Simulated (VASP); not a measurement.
# AlCo (Fm-3m) in VASP: further runs, part 2 of 2

VASP 6.6.1.

### 4 Single point, PBE

This run uses another cell than the first one: it holds 8 atoms, not 2.

File INCAR:

```
SYSTEM = AlCo
ALGO = Fast
EDIFF = 1E-6
ENCUT = 520
GGA = PE
ISIF = 2
ISMEAR = 0
LASPH = .True.
LCHARG = .False.
LREAL = .False.
LWAVE = .False.
NBANDS = 34
NELM = 60
PREC = Accurate
SIGMA = 0.1
```

File KPOINTS:

```
k-points
0
Gamma
  8 4 4
  0 0 0
```

File POSCAR:

```
AlCo
1.0
    0.0000000000      2.3940203037      2.3940203037
    4.7880406074      2.3940203037     -2.3940203037
   -4.7880406074      2.3940203037     -2.3940203037
Al Co
4 4
Direct
    0.0000000000      0.0000000000      0.0000000000
    0.5000000000      0.5000000000      1.0000000000
    0.5000000000      0.0000000000      0.5000000000
    0.0000000000      0.5000000000      0.5000000000
    0.0000000000      0.2500000000      0.7500000000
    0.5000000000      0.7500000000      0.7500000000
    0.5000000000      0.2500000000      0.2500000000
    0.0000000000      0.7500000000      0.2500000000
```

Potentials or basis: VASP PAW PBE potentials, release 64 (Al, Co).

The run is started by

```
$ cat potpaw_PBE.64/Al/POTCAR potpaw_PBE.64/Co/POTCAR > POTCAR
$ mpirun -np 1 vasp_std > vasp.out
```

OUTCAR:

```text
SYSTEM = AlCo
   EDIFF = 1E-6
   ENCUT = 520
   GGA = PE
   ISIF = 2
   ISMEAR = 0
   LASPH = .True.
   LREAL = .False.
   NELM = 60
   PREC = Accurate

 ion  position               nearest neighbor table
   1  0.000  0.000  0.000-   5 2.39   6 2.39   7 2.39   8 2.39   6 2.39   7 2.39
   2  0.500  0.500  0.000-   5 2.39   6 2.39   7 2.39   8 2.39   5 2.39   8 2.39
   3  0.500  0.000  0.500-   5 2.39   6 2.39   7 2.39   8 2.39   5 2.39   8 2.39
   4  0.000  0.500  0.500-   5 2.39   6 2.39   7 2.39   8 2.39   6 2.39   7 2.39
   5  0.000  0.250  0.750-   1 2.39   2 2.39   3 2.39   4 2.39   2 2.39   3 2.39
   6  0.500  0.750  0.750-   1 2.39   2 2.39   3 2.39   4 2.39   1 2.39   4 2.39
   7  0.500  0.250  0.250-   1 2.39   2 2.39   3 2.39   4 2.39   1 2.39   4 2.39
   8  0.000  0.750  0.250-   1 2.39   2 2.39   3 2.39   4 2.39   2 2.39   3 2.39

  LATTYP: Found a base centered orthorhombic cell.
 ALAT       =     6.7713119642
 B/A-ratio  =     1.4142135624
 C/A-ratio  =     0.5000000000

  Lattice vectors:

 A1 = (   4.7880406074,   2.3940203037,  -2.3940203037)
 A2 = (  -4.7880406074,   2.3940203037,  -2.3940203037)
 A3 = (   0.0000000000,   2.3940203037,   2.3940203037)

Analysis of symmetry for initial positions (statically):
[... 206 lines left out ...]
      3       3.1506      2.00000
      4       3.1513      2.00000
      5       3.1513      2.00000
      6       3.4318      2.00000
[... 877 lines left out ...]
     33      12.3569      0.00000
     34      13.4728      0.00000

 [... further k-points ...]

------------------------ aborting loop because EDIFF is reached ----------------------------------------

  FORCE on cell =-STRESS in cart. coord.  units (eV):
  Direction    XX          YY          ZZ          XY          YZ          ZX
  --------------------------------------------------------------------------------------
  -------------------------------------------------------------------------------------
  Total       -0.1938621     -0.1292684     -0.1292684      0.0000000     -0.2128737     -0.0000000
  in kB       -2.8296320     -1.8868155     -1.8868155      0.0000000     -3.1071284     -0.0000000
  external PRESSURE =      -2.2010877 kB  Pullay stress =       0.0000000 kB

 VOLUME and BASIS-vectors are now :
 -----------------------------------------------------------------------------
  energy-cutoff  :      520.00
  volume of cell :      109.77
      direct lattice vectors                 reciprocal lattice vectors
     0.000000000  2.394020304  2.394020304     0.000000000  0.208853701  0.208853701
     4.788040607  2.394020304 -2.394020304     0.104426850  0.104426850 -0.104426850
    -4.788040607  2.394020304 -2.394020304    -0.104426850  0.104426850 -0.104426850

 POSITION                                       TOTAL-FORCE (eV/Angst)
 -----------------------------------------------------------------------------------
      0.00000      0.00000      0.00000        -0.000000      0.000000      0.000000
      2.39402      2.39402      0.00000        -0.000000      0.000000      0.000000
     -2.39402      2.39402      0.00000        -0.000000     -0.000000     -0.000000
      0.00000      2.39402     -2.39402        -0.000000     -0.000000     -0.000000
     -2.39402      2.39402     -2.39402         0.000000     -0.000000     -0.000000
      0.00000      4.78804     -2.39402        -0.000000      0.000000     -0.000000
      0.00000      2.39402      0.00000         0.000000     -0.000000      0.000000
      2.39402      2.39402     -2.39402        -0.000000      0.000000      0.000000
 -----------------------------------------------------------------------------------
    total drift:                                0.000000      0.000000     -0.000000

  FREE ENERGIE OF THE ION-ELECTRON SYSTEM (eV)
  ---------------------------------------------------
  free  energy   TOTEN  =       -41.3355100646 eV

  energy  without entropy=      -41.3072502008  energy(sigma->0) =      -41.32138013
```

OSZICAR:

```text
N       E                     dE             d eps       ncg     rms          rms(c)
DAV:   1     0.292031709317E+03    0.29203E+03   -0.19287E+04  2380   0.148E+03
DAV:   2    -0.263572698766E+02   -0.31839E+03   -0.30369E+03  2380   0.320E+02
DAV:   3    -0.440793898427E+02   -0.17722E+02   -0.15746E+02  2722   0.961E+01
DAV:   4    -0.446357866537E+02   -0.55640E+00   -0.54708E+00  2828   0.152E+01
DAV:   5    -0.446563614879E+02   -0.20575E-01   -0.20564E-01  2962   0.276E+00    0.183E+01
RMM:   6    -0.528499901831E+02   -0.81936E+01   -0.99504E+01  2429   0.899E+01    0.284E+01
RMM:   7    -0.412996835399E+02    0.11550E+02   -0.34787E+01  2380   0.612E+01    0.224E+00
RMM:   8    -0.413443861706E+02   -0.44703E-01   -0.69622E-01  2428   0.584E+00    0.158E+00
RMM:   9    -0.413387723275E+02    0.56138E-02   -0.18876E-01  2460   0.203E+00    0.474E-01
RMM:  10    -0.413356978068E+02    0.30745E-02   -0.56144E-03  2606   0.500E-01    0.254E-01
RMM:  11    -0.413366677268E+02   -0.96992E-03   -0.89377E-03  2651   0.692E-01    0.308E-01
RMM:  12    -0.413354285454E+02    0.12392E-02   -0.39410E-03  2492   0.634E-01    0.343E-02
RMM:  13    -0.413355025131E+02   -0.73968E-04   -0.72761E-04  2932   0.120E-01    0.493E-02
RMM:  14    -0.413355086459E+02   -0.61328E-05   -0.11569E-04  3259   0.545E-02    0.730E-02
RMM:  15    -0.413355111426E+02   -0.24967E-05   -0.20216E-05  2852   0.269E-02    0.380E-02
RMM:  16    -0.413355099933E+02    0.11493E-05   -0.60352E-06  2368   0.171E-02    0.210E-02
RMM:  17    -0.413355100646E+02   -0.71294E-07   -0.24102E-06  1529   0.842E-03
   1 F= -.41335510E+02 E0= -.41321380E+02  d E =-.282599E-01
```

It took 4.3 min on 1 thread of AMD EPYC 7R13, shared host; peak memory 0.27 GiB.

What came out:

```yaml
Free_energy: -41.3355 eV
Pressure: -0.2 GPa
Band_gap_on_the_k_mesh: zero (bands 24 and 25 overlap by 0.13 eV)
```

Levels at points of the mesh, in eV from the Fermi level:
```tsv
k point	band 21	band 22	band 23	band 24	band 25	band 26	band 27	band 28
(0.00, 0.00, 0.00)	-0.55	-0.55	-0.37	-0.36	0.14	0.14	0.64	2.03
(0.50, 0.00, 0.00)	-0.36	-0.36	0.13	0.13	0.48	0.48	0.49	0.49
(0.00, 0.50, 0.00)	-0.51	-0.51	-0.44	-0.44	0.27	0.27	2.64	2.64
(0.50, 0.50, 0.00)	-0.44	-0.44	-0.44	-0.44	0.27	0.27	0.27	0.27
(0.00, 0.50, 0.50)	-0.83	-0.83	-0.44	-0.44	1.58	1.58	1.99	1.99
(0.50, 0.50, 0.50)	-0.37	-0.37	-0.36	-0.36	0.14	0.14	0.65	0.65
```

Caveat: the run has no spin polarisation. Spin polarisation is off, so any magnetic state and its effect on volume and gap are missing.
